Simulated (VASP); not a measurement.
# BaTiO3 (P1) in VASP: further runs

Aim: see how the results for BaTiO3 move with the level of theory and the settings. Levels: PBE+U, PBE. Tasks: single point.

All numbers are computed with VASP 6.6.1; they aren't measurements. Logs are shortened: lines on timing, memory, paths and dates and some standing lists are left out, and cuts for length are marked.

## Step 1: The cell of the first run

The typed cell holds 10 atoms: a = 4.043 Å, b = 4.070 Å, c = 8.125 Å, α = 89.69°, β = 89.75°, γ = 89.73°.

## Step 2: Single point, PBE+U

The input, INCAR:

```
SYSTEM = BaTiO3
PREC = Accurate ; ENCUT = 520
EDIFF = 1E-7 ; ISMEAR = -1
SIGMA = 0.05 ; LREAL = .FALSE.
LASPH = .TRUE. ; NELM = 150
ALGO = Normal ; ISIF = 2
LWAVE = .FALSE. ; LCHARG = .FALSE.
LMAXMIX = 4 ; LDAU = .TRUE.
LDAUTYPE = 2 ; LDAUL = -1 2 -1
LDAUU = 0 1 0 ; LDAUJ = 0 0 0
LDAUPRINT = 1 ; GGA = PE
NBANDS = 51 ; KPAR = 4
```

The input, KPOINTS:

```
regular mesh
0
G
  7 7 4
  0 0 0
```

The input, POSCAR:

```
BaTiO3
1.0
   -4.0430587466     -0.0088349662     -0.0090880768
   -0.0097286304     -0.0111059884     -4.0703204732
   -0.0179816768     -8.1245094822     -0.0214518862
Ba Ti O
2 2 6
Direct
   -0.0077592905      0.9903631927      0.4954546278
   -0.0077678159      0.9903649707     -0.0045497031
    0.4798155356      0.4763288828      0.2386464729
    0.4798248604      0.4763232377      0.7386476764
    0.5062103597      0.0183932840      0.2533226780
    0.5062031775      0.0183906026      0.7533227129
    0.5064761426      0.5070889773      0.5087526283
    0.5064713234      0.5070886873      0.0087500796
    1.0152680194      0.5078254057      0.2538270055
    0.0152576978      0.5078327592      0.7538258117
```

Potentials or basis: VASP PAW PBE potentials, release 64 (Ba_sv, Ti_sv, O).

The run is started by

```sh
> cat potpaw_PBE.64/Ba_sv/POTCAR potpaw_PBE.64/Ti_sv/POTCAR potpaw_PBE.64/O/POTCAR > POTCAR
> mpirun -np 4 vasp_std > vasp.out
```

OUTCAR:

```text
SYSTEM = BaTiO3
   PREC = Accurate
   ENCUT = 520
   EDIFF = 1E-7
   ISMEAR = -1
   LREAL = .FALSE.
   LASPH = .TRUE.
   NELM = 150
   ISIF = 2
   GGA = PE

 ion  position               nearest neighbor table
   1  0.992  0.990  0.495-   9 2.79   7 2.79   5 2.79   5 2.86   7 2.86   6 2.87  10 2.87   9 2.87
                             7 2.87   6 2.96   7 2.97  10 2.98   4 3.44   4 3.48   3 3.48   4 3.48
   2  0.992  0.990  0.995-  10 2.79   8 2.79   6 2.79   6 2.86   8 2.86   5 2.87   9 2.87  10 2.87
                             8 2.87   5 2.96   8 2.97   9 2.98   3 3.44   3 3.48   4 3.48   3 3.48
   3  0.480  0.476  0.239-   5 1.87   8 1.87   9 1.89   9 2.17   7 2.20   5 2.21   2 3.44   2 3.48
                             1 3.48   2 3.48   1 3.54   2 3.54   1 3.55   1 3.63
   4  0.480  0.476  0.739-   6 1.87   7 1.87  10 1.89  10 2.17   8 2.20   6 2.21   1 3.44   1 3.48
                             2 3.48   1 3.48   2 3.54   1 3.54   2 3.55   2 3.63
   5  0.506  0.018  0.253-   3 1.87   3 2.21   1 2.79   1 2.86   2 2.87   2 2.96
   6  0.506  0.018  0.753-   4 1.87   4 2.21   2 2.79   2 2.86   1 2.87   1 2.96
   7  0.506  0.507  0.509-   4 1.87   3 2.20   1 2.79   1 2.86   1 2.87   1 2.97
   8  0.506  0.507  0.009-   3 1.87   4 2.20   2 2.79   2 2.86   2 2.87   2 2.97
   9  0.015  0.508  0.254-   3 1.89   3 2.17   1 2.79   2 2.87   1 2.87   2 2.98
  10  0.015  0.508  0.754-   4 1.89   4 2.17   2 2.79   1 2.87   2 2.87   1 2.98

  LATTYP: Found a triclinic cell.
 ALAT       =     4.0430786139
 B/A-ratio  =     2.2349124754
 C/A-ratio  =     2.0094978302
 COS(alpha) =     0.0015205732
 COS(beta)  =     0.0044043688
 COS(gamma) =     0.8927977410

  Lattice vectors:

 A1 = (   4.0430587466,   0.0088349662,   0.0090880768)
 A2 = (   8.0763888628,   0.0065639440,  -4.0521443196)
 A3 = (   0.0179816768,   8.1245094822,   0.0214518862)

Analysis of symmetry for initial positions (statically):
=====================================================================
 Subroutine PRICEL returns:
 Original cell was already a primitive cell.

 Routine SETGRP: Setting up the symmetry group for a
 triclinic supercell.

 Subroutine GETGRP returns: Found  1 space group operations
 (whereof  1 operations were pure point group operations)
 out of a pool of  2 trial point group operations.

The static configuration has the point symmetry C_1 .

Analysis of symmetry for dynamics (positions and initial velocities):
=====================================================================
 Subroutine PRICEL returns:
 Original cell was already a primitive cell.

 Routine SETGRP: Setting up the symmetry group for a
 triclinic supercell.

 Subroutine GETGRP returns: Found  1 space group operations
 (whereof  1 operations were pure point group operations)
 out of a pool of  2 trial point group operations.

The dynamic configuration has the point symmetry C_1 .

 Subroutine INISYM returns: Found  1 space group operations
 (whereof  1 operations are pure point group operations),
 and found     1 'primitive' translations

----------------------------------------------------------------------------------------

                                     Primitive cell

  volume of cell :     133.6990

  direct lattice vectors                    reciprocal lattice vectors
    -4.043058747 -0.008834966 -0.009088077    -0.247340008  0.000545871  0.000589687
    -0.009728630 -0.011105988 -4.070320473     0.000550839  0.000647483 -0.245683984
    -0.017981677 -8.124509482 -0.021451886     0.000268216 -0.123085833  0.000335202
[... 153 lines left out ...]

spin component  2

  0.1286 -0.0010  0.0080 -0.0009 -0.0000
 -0.0010  0.1301 -0.0046 -0.0010  0.0080
  0.0080 -0.0046  0.2506 -0.0041  0.0008
 -0.0009 -0.0010 -0.0041  0.1290 -0.0072
 -0.0000  0.0080  0.0008 -0.0072  0.2490

 occupancies and eigenvectors

  o =  0.1272  v = -0.7246 -0.3837  0.0136 -0.5722 -0.0088  0.0000  0.0000  0.0000  0.0000  0.0000      0.0000  0.0000  0.0000  0.0000  0.0000  0.0000  0.0000  0.0000  0.0000  0.0000
  o =  0.1272  v =  0.0000  0.0000  0.0000  0.0000  0.0000 -0.7246 -0.3837  0.0136 -0.5722 -0.0088      0.0000  0.0000  0.0000  0.0000  0.0000  0.0000  0.0000  0.0000  0.0000  0.0000
  o =  0.1289  v =  0.6524 -0.1258 -0.0724 -0.7430 -0.0356  0.0000  0.0000  0.0000  0.0000  0.0000      0.0000  0.0000  0.0000  0.0000  0.0000  0.0000  0.0000  0.0000  0.0000  0.0000
  o =  0.1289  v =  0.0000  0.0000  0.0000  0.0000  0.0000  0.6524 -0.1258 -0.0724 -0.7430 -0.0356      0.0000  0.0000  0.0000  0.0000  0.0000  0.0000  0.0000  0.0000  0.0000  0.0000
  o =  0.1298  v =  0.2122 -0.9115 -0.0378  0.3404  0.0823  0.0000  0.0000  0.0000  0.0000  0.0000      0.0000  0.0000  0.0000  0.0000  0.0000  0.0000  0.0000  0.0000  0.0000  0.0000
  o =  0.1298  v =  0.0000  0.0000  0.0000  0.0000  0.0000  0.2122 -0.9115 -0.0378  0.3404  0.0823      0.0000  0.0000  0.0000  0.0000  0.0000  0.0000  0.0000  0.0000  0.0000  0.0000
  o =  0.2497  v =  0.0248 -0.0769  0.3684  0.0432 -0.9251  0.0000  0.0000  0.0000  0.0000  0.0000      0.0000  0.0000  0.0000  0.0000  0.0000  0.0000  0.0000  0.0000  0.0000  0.0000
  o =  0.2497  v =  0.0000  0.0000  0.0000  0.0000  0.0000  0.0248 -0.0769  0.3684  0.0432 -0.9251      0.0000  0.0000  0.0000  0.0000  0.0000  0.0000  0.0000  0.0000  0.0000  0.0000
  o =  0.2517  v =  0.0000  0.0000  0.0000  0.0000  0.0000 -0.0605  0.0108 -0.9260  0.0530 -0.3687      0.0000  0.0000  0.0000  0.0000  0.0000  0.0000  0.0000  0.0000  0.0000  0.0000
  o =  0.2517  v = -0.0605  0.0108 -0.9260  0.0530 -0.3687  0.0000  0.0000  0.0000  0.0000  0.0000      0.0000  0.0000  0.0000  0.0000  0.0000  0.0000  0.0000  0.0000  0.0000  0.0000

atom =   4  type =  2  l = 2

 onsite density matrix

spin component  1

  0.1286 -0.0010  0.0080 -0.0009 -0.0000
 -0.0010  0.1301 -0.0046 -0.0010  0.0080
  0.0080 -0.0046  0.2506 -0.0041  0.0008
 -0.0009 -0.0010 -0.0041  0.1290 -0.0072
 -0.0000  0.0080  0.0008 -0.0072  0.2490

spin component  2

  0.1286 -0.0010  0.0080 -0.0009 -0.0000
 -0.0010  0.1301 -0.0046 -0.0010  0.0080
  0.0080 -0.0046  0.2506 -0.0041  0.0008
 -0.0009 -0.0010 -0.0041  0.1290 -0.0072
 -0.0000  0.0080  0.0008 -0.0072  0.2490

 occupancies and eigenvectors

  o =  0.1272  v = -0.7251 -0.3821  0.0137 -0.5727 -0.0089  0.0000  0.0000  0.0000  0.0000  0.0000      0.0000  0.0000  0.0000  0.0000  0.0000  0.0000  0.0000  0.0000  0.0000  0.0000
  o =  0.1272  v =  0.0000  0.0000  0.0000  0.0000  0.0000 -0.7251 -0.3821  0.0137 -0.5727 -0.0089      0.0000  0.0000  0.0000  0.0000  0.0000  0.0000  0.0000  0.0000  0.0000  0.0000
  o =  0.1289  v =  0.6519 -0.1243 -0.0723 -0.7437 -0.0358  0.0000  0.0000  0.0000  0.0000  0.0000      0.0000  0.0000  0.0000  0.0000  0.0000  0.0000  0.0000  0.0000  0.0000  0.0000
  o =  0.1289  v =  0.0000  0.0000  0.0000  0.0000  0.0000  0.6519 -0.1243 -0.0723 -0.7437 -0.0358      0.0000  0.0000  0.0000  0.0000  0.0000  0.0000  0.0000  0.0000  0.0000  0.0000
  o =  0.1298  v =  0.2120 -0.9124 -0.0379  0.3381  0.0823  0.0000  0.0000  0.0000  0.0000  0.0000      0.0000  0.0000  0.0000  0.0000  0.0000  0.0000  0.0000  0.0000  0.0000  0.0000
  o =  0.1298  v =  0.0000  0.0000  0.0000  0.0000  0.0000  0.2120 -0.9124 -0.0379  0.3381  0.0823      0.0000  0.0000  0.0000  0.0000  0.0000  0.0000  0.0000  0.0000  0.0000  0.0000
  o =  0.2497  v =  0.0249 -0.0769  0.3701  0.0431 -0.9244  0.0000  0.0000  0.0000  0.0000  0.0000      0.0000  0.0000  0.0000  0.0000  0.0000  0.0000  0.0000  0.0000  0.0000  0.0000
  o =  0.2497  v =  0.0000  0.0000  0.0000  0.0000  0.0000  0.0249 -0.0769  0.3701  0.0431 -0.9244      0.0000  0.0000  0.0000  0.0000  0.0000  0.0000  0.0000  0.0000  0.0000  0.0000
  o =  0.2517  v =  0.0000  0.0000  0.0000  0.0000  0.0000 -0.0604  0.0106 -0.9253  0.0531 -0.3705      0.0000  0.0000  0.0000  0.0000  0.0000  0.0000  0.0000  0.0000  0.0000  0.0000
  o =  0.2517  v = -0.0604  0.0106 -0.9253  0.0531 -0.3705  0.0000  0.0000  0.0000  0.0000  0.0000      0.0000  0.0000  0.0000  0.0000  0.0000  0.0000  0.0000  0.0000  0.0000  0.0000

 number of electron      80.0000010 magnetization

 Free energy of the ion-electron system (eV)
  ---------------------------------------------------
  ext. energy  EPLUGINS =         0.00000000
  ---------------------------------------------------
  free energy    TOTEN  =       -78.67259945 eV

  energy without entropy =      -78.67259945  energy(sigma->0) =      -78.67259945

 E-fermi :   4.5690     XC(G=0): -11.0174

 val. band max:        3.4422694202   @ k =   0.4286   0.4286   0.0000
 cond. band min:       6.0490578621   @ k =   0.0000   0.0000   0.0000
 fundamental gap:      2.6067884419
 Fermi energy:         4.5690414551

 k-point     1 :       0.0000    0.0000    0.0000
  band No.  band energies     occupation
      1     -53.1242      2.00000
      2     -53.1235      2.00000
      3     -29.4036      2.00000
      4     -29.3678      2.00000
      5     -29.3651      2.00000
      6     -29.3613      2.00000
[... 1285 lines left out ...]
     50      10.4571      0.00000
     51      10.9162      0.00000

 [... further k-points ...]

------------------------ aborting loop because EDIFF is reached ----------------------------------------

  FORCE on cell =-STRESS in cart. coord.  units (eV):
  Direction    XX          YY          ZZ          XY          YZ          ZX
  --------------------------------------------------------------------------------------
  -------------------------------------------------------------------------------------
  Total        1.7510079      1.7156930      1.6973213     -0.0621085     -0.0722448     -0.0640025
  in kB       20.9831380     20.5599433     20.3397867     -0.7442743     -0.8657424     -0.7669716
  external PRESSURE =      20.6276227 kB  Pullay stress =       0.0000000 kB

 VOLUME and BASIS-vectors are now :
 -----------------------------------------------------------------------------
  energy-cutoff  :      520.00
  volume of cell :      133.70
      direct lattice vectors                 reciprocal lattice vectors
    -4.043058747 -0.008834966 -0.009088077    -0.247340008  0.000545871  0.000589687
    -0.009728630 -0.011105988 -4.070320473     0.000550839  0.000647483 -0.245683984
    -0.017981677 -8.124509482 -0.021451886     0.000268216 -0.123085833  0.000335202

 POSITION                                       TOTAL-FORCE (eV/Angst)
 -----------------------------------------------------------------------------------
     -4.03023     -4.04509     -4.05074        -0.022026     -0.025932     -0.027592
     -4.03919     -8.10731     -4.06147        -0.022164     -0.026209     -0.027572
     -1.94885     -1.94841     -1.94829        -0.132816     -0.149063     -0.155374
     -1.95788     -6.01068     -1.95899        -0.132431     -0.148989     -0.155610
     -2.05137     -2.06280     -0.08490         0.007009      0.008495      0.163364
     -2.06033     -6.12505     -0.09562         0.006982      0.008481      0.163193
     -2.06179     -4.14347     -2.07953         0.007383      0.156971      0.009467
     -2.05278     -0.08120     -2.06880         0.007298      0.156879      0.009438
     -0.07123     -2.06799     -2.07260         0.140567      0.009710      0.010205
     -0.08018     -6.13024     -2.08335         0.140198      0.009658      0.010481
 -----------------------------------------------------------------------------------
    total drift:                               -0.001073     -0.001254     -0.000935

  FREE ENERGIE OF THE ION-ELECTRON SYSTEM (eV)
  ---------------------------------------------------
  free  energy   TOTEN  =       -78.6725994505 eV

  energy  without entropy=      -78.6725994504  energy(sigma->0) =      -78.67259945
```

Run time: 5 min. Hardware: 4 MPI ranks of Intel Xeon Platinum 8259CL at 2.50GHz (Skylake/Cascade Lake), shared host; peak memory 0.61 GiB.

Results:

* Free energy: -78.6726 eV
* Pressure: 2.1 GPa
* Largest force: 0.253 eV/Å
* Band gap on the k mesh: 2.61 eV

Forces on the atoms (eV/Å):
```
Ba  -0.022 -0.026 -0.028
Ba  -0.022 -0.026 -0.028
Ti  -0.133 -0.149 -0.155
Ti  -0.132 -0.149 -0.156
O    0.007  0.008  0.163
O    0.007  0.008  0.163
O    0.007  0.157  0.009
O    0.007  0.157  0.009
O    0.141  0.010  0.010
O    0.140  0.010  0.010
```

Stress tensor (GPa, compression positive):
```
 2.10 -0.07 -0.08
-0.07  2.06 -0.09
-0.08 -0.09  2.03
```

Eigenvalues of the final occupation matrices:
```csv
site,spin,trace,eigenvalues
site 3 d,1,0.89,0.13 0.13 0.13 0.25 0.25
site 3 d,2,0.89,0.13 0.13 0.13 0.25 0.25
site 4 d,1,0.89,0.13 0.13 0.13 0.25 0.25
site 4 d,2,0.89,0.13 0.13 0.13 0.25 0.25
```

Caveat: spin-orbit coupling is left out, which moves the levels of the heavy elements.

## Step 3: Single point, PBE

The input, INCAR:

```
PREC = Accurate
ENCUT = 520
EDIFF = 1E-6
ISMEAR = -1
SIGMA = 0.05
LREAL = F
LASPH = T
NELM = 80
ALGO = Normal
ISIF = 2
LWAVE = F
LCHARG = F
GGA = PE
NBANDS = 51
KPAR = 2
```

The input, KPOINTS:

```
Automatic mesh
0
Gamma
  7 7 4
```

The input, POSCAR:

```
BaTiO3
1.0
   -4.0444582928     -0.0098376032     -0.0099821444
   -0.0106958806     -0.0121582393     -4.0711249098
   -0.0200522047     -8.1296646636     -0.0234714906
Ba Ti O
2 2 6
Direct
   -0.0082219114      0.9900313867      0.4952201195
   -0.0082210813      0.9900350340     -0.0047787197
    0.4784345717      0.4752454513      0.2379724312
    0.4784314276      0.4752410983      0.7379722500
    0.5066368632      0.0191934133      0.2535162359
    0.5066378596      0.0191887661      0.7535165001
    0.5068520828      0.5073630928      0.5092662870
    0.5068535664      0.5073665578      0.0092665553
    1.0163003670      0.5081692325      0.2540243608
    0.0162962645      0.5081659672      0.7540239700
```

Potentials or basis: VASP PAW PBE potentials, release 64 (Ba_sv, Ti_sv, O).

The run is started by

```sh
> cat potpaw_PBE.64/Ba_sv/POTCAR potpaw_PBE.64/Ti_sv/POTCAR potpaw_PBE.64/O/POTCAR > POTCAR
> mpirun -np 2 vasp_std > vasp.out
```

OUTCAR:

```text
PREC = Accurate
   ENCUT = 520
   EDIFF = 1E-6
   ISMEAR = -1
   LREAL = F
   LASPH = T
   NELM = 80
   ISIF = 2
   GGA = PE

 ion  position               nearest neighbor table
   1  0.992  0.990  0.495-   9 2.78   7 2.78   5 2.79   5 2.86   7 2.86   6 2.87  10 2.87   7 2.87
                             9 2.87   6 2.97   7 2.97  10 2.99   4 3.43   4 3.47   3 3.48   4 3.48
   2  0.992  0.990  0.995-  10 2.78   8 2.78   6 2.79   6 2.86   8 2.86   5 2.87   9 2.87   8 2.87
                            10 2.87   5 2.97   8 2.97   9 2.99   3 3.43   3 3.47   4 3.48   3 3.48
   3  0.478  0.475  0.238-   5 1.86   8 1.87   9 1.88   9 2.18   7 2.21   5 2.22   2 3.43   2 3.47
[... 1548 lines left out ...]

 VOLUME and BASIS-vectors are now :
 -----------------------------------------------------------------------------
  energy-cutoff  :      520.00
  volume of cell :      133.86
      direct lattice vectors                 reciprocal lattice vectors
    -4.044458293 -0.009837603 -0.009982144    -0.247254978  0.000607996  0.000647786
    -0.010695881 -0.012158239 -4.071124910     0.000604534  0.000707695 -0.245636057
    -0.020052205 -8.129664664 -0.023471491     0.000298296 -0.123008098  0.000366575

 POSITION                                       TOTAL-FORCE (eV/Angst)
 -----------------------------------------------------------------------------------
     -4.03172     -4.04777     -4.05207        -0.022581     -0.026279     -0.027504
     -4.04175     -8.11261     -4.06382        -0.022581     -0.026279     -0.027504
     -1.94486     -1.94512     -1.94514        -0.046748     -0.053442     -0.055242
     -1.95488     -6.00995     -1.95686        -0.046748     -0.053442     -0.055242
     -2.05436     -2.06622     -0.08915         0.009983      0.011972      0.057176
     -2.06439     -6.13105     -0.10086         0.009983      0.011972      0.057176
     -2.06558     -4.15132     -2.08255         0.010081      0.055338      0.012570
     -2.05556     -0.08649     -2.07083         0.010081      0.055338      0.012570
     -0.07646     -2.07147     -2.07495         0.049265      0.012412      0.013001
     -0.08646     -6.13630     -2.08667         0.049265      0.012412      0.013001
 -----------------------------------------------------------------------------------
    total drift:                               -0.001406     -0.000922     -0.000567

  FREE ENERGIE OF THE ION-ELECTRON SYSTEM (eV)
  ---------------------------------------------------
  free  energy   TOTEN  =       -80.1096218838 eV

  energy  without entropy=      -80.1096218838  energy(sigma->0) =      -80.10962188
```

stdout:

```text
POSCAR found type information on POSCAR BaTiO
 POSCAR found :  3 types and      10 ions
 scaLAPACK will be used
 LDA part: xc-table for (Slater+PW92), standard interpolation
 POSCAR, INCAR and KPOINTS ok, starting setup
 FFT: planning ... GRIDC
 FFT: planning ... GRID_SOFT
 FFT: planning ... GRID
 WAVECAR not read
 entering main loop
```

It took 6.7 min on 2 MPI ranks of Intel Xeon Platinum 8259CL at 2.50GHz (Skylake/Cascade Lake), shared host; peak memory 0.6 GiB.

Results:

- Free energy: -80.1096 eV
- Pressure: 1.6 GPa
- Largest force: 0.090 eV/Å
- Band gap on the k mesh: 2.60 eV

Forces in eV/Å, atoms in the order of the input:
```
Ba  -0.023 -0.026 -0.028
Ba  -0.023 -0.026 -0.028
Ti  -0.047 -0.053 -0.055
Ti  -0.047 -0.053 -0.055
O    0.010  0.012  0.057
O    0.010  0.012  0.057
O    0.010  0.055  0.013
O    0.010  0.055  0.013
O    0.049  0.012  0.013
O    0.049  0.012  0.013
```

Levels at points of the mesh, in eV from the valence-band top:
```tsv
k point	band 38	band 39	band 40	band 41	band 42	band 43
(0.00, 0.00, 0.00)	-0.66	-0.51	-0.50	2.60	2.65	2.77
(0.00, 0.00, 0.50)	-0.70	-0.67	-0.67	2.69	2.69	3.16
```

Caveat: spin-orbit coupling is left out, which moves the levels of the heavy elements. A k mesh can miss the band edges.
